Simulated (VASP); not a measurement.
Write the native input for VASP 6.6.1 that does the following.

| Item | Value |
| --- | --- |
| Task | single point |
| Functional | PBE |
| Potentials or basis | VASP PAW PBE potentials, release 64 (Ca_sv, Br) |
| Cutoff | 520 eV |
| k mesh | 10 × 10 × 8 |
| Occupations | methfessel-paxton, width 0.1 eV |
| Spin | no spin polarisation |
| Dipole correction | no |
| Further INCAR settings | ALGO = Normal; EDIFF = 1e-06; NBANDS = 16 |

The structure of CaBr lies in POSCAR:

```
CaBr
1.0
    3.9170223800      0.0000000000      0.0000000000
   -1.9585111900      3.3922408900      0.0000000000
    0.0000000000      0.0000000000      4.3410340000
Ca Br
1 1
Direct
    0.0147395193      0.0294790386      0.0000000000
    0.3333333302      0.6666666706      0.5000000000
```

The input as run:

INCAR

```
ALGO = Normal ; EDIFF = 1E-6
ENCUT = 520 ; GGA = PE
ISIF = 2 ; ISMEAR = 1
LASPH = True ; LCHARG = False
LREAL = False ; LWAVE = False
NBANDS = 16 ; NELM = 100
PREC = Accurate ; SIGMA = 0.1
```

KPOINTS

```
k-points
0
Gamma
  10 10 8
```

Potentials or basis: VASP PAW PBE potentials, release 64 (Ca_sv, Br).

Run with:

```console
$ cat potpaw_PBE.64/Ca_sv/POTCAR potpaw_PBE.64/Br/POTCAR > POTCAR
$ mpirun -np 1 vasp_std > vasp.out
```

It gave:

The pressure is 0.5 GPa. The largest force is 0.106 eV/Å and the band gap on the k mesh is zero (an odd number of electrons rules out a gap without spin polarisation).

Caveat: an odd number of electrons without spin polarisation forces a metal; a magnetic or distorted state may lie lower.

Wall time 58 s on 1 thread of Intel(R) Xeon(R) 6975P-C (Granite Rapids), on a shared host, peak memory 0.28 GiB.
